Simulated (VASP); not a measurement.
Set up this calculation in VASP 6.6.1, as the native input.

```yaml
Task: single point
Functional: PBE
Dispersion: D3(BJ)
Potentials_or_basis: VASP PAW PBE potentials, release 64 (Al, N)
Cutoff: 520 eV
k_mesh: 9 × 9 × 1
Occupations: gaussian, width 0.02 eV
Spin: no spin polarisation
Dipole_correction: yes
Further_INCAR_settings: ALGO = Normal; EDIFF = 1e-06; NBANDS = 11; NELMDL = -8
```

The structure of AlN lies in POSCAR:

```
AlN
1.0
    3.1210850548      0.0000000000      0.0000000000
   -1.5605425274      2.7029389448      0.0000000000
    0.0000000000      0.0000000000     28.0000000000
Al N
1 1
Direct
    0.3333333333      0.6666666667      0.5000001203
    0.6666666667      0.3333333333      0.4999998797
```

The input as run:

INCAR

```
PREC = Accurate
ENCUT = 520
EDIFF = 1E-6
ISMEAR = 0
SIGMA = 0.02
LREAL = F
LASPH = T
NELM = 120
ALGO = Normal
ISIF = 2
LWAVE = F
LCHARG = F
LDIPOL = T
IDIPOL = 3
DIPOL = 0.5 0.5 0.500
GGA = PE
IVDW = 12
NBANDS = 11
GGA_COMPAT = F
NELMDL = -8
```

KPOINTS

```
regular mesh
0
Gamma
  9 9 1
```

Potentials or basis: VASP PAW PBE potentials, release 64 (Al, N).

Launch:

```sh
$ cat potpaw_PBE.64/Al/POTCAR potpaw_PBE.64/N/POTCAR > POTCAR
$ mpirun -np 1 vasp_std > vasp.out
```

Results of the run:

```yaml
Band_gap_on_the_k_mesh: 2.92 eV (least direct gap 3.63 eV)
Dispersion_energy_per_atom: -0.092 eV
```

It used 73 s of CPU time on 1 thread of Intel Xeon 8481C (shared host).
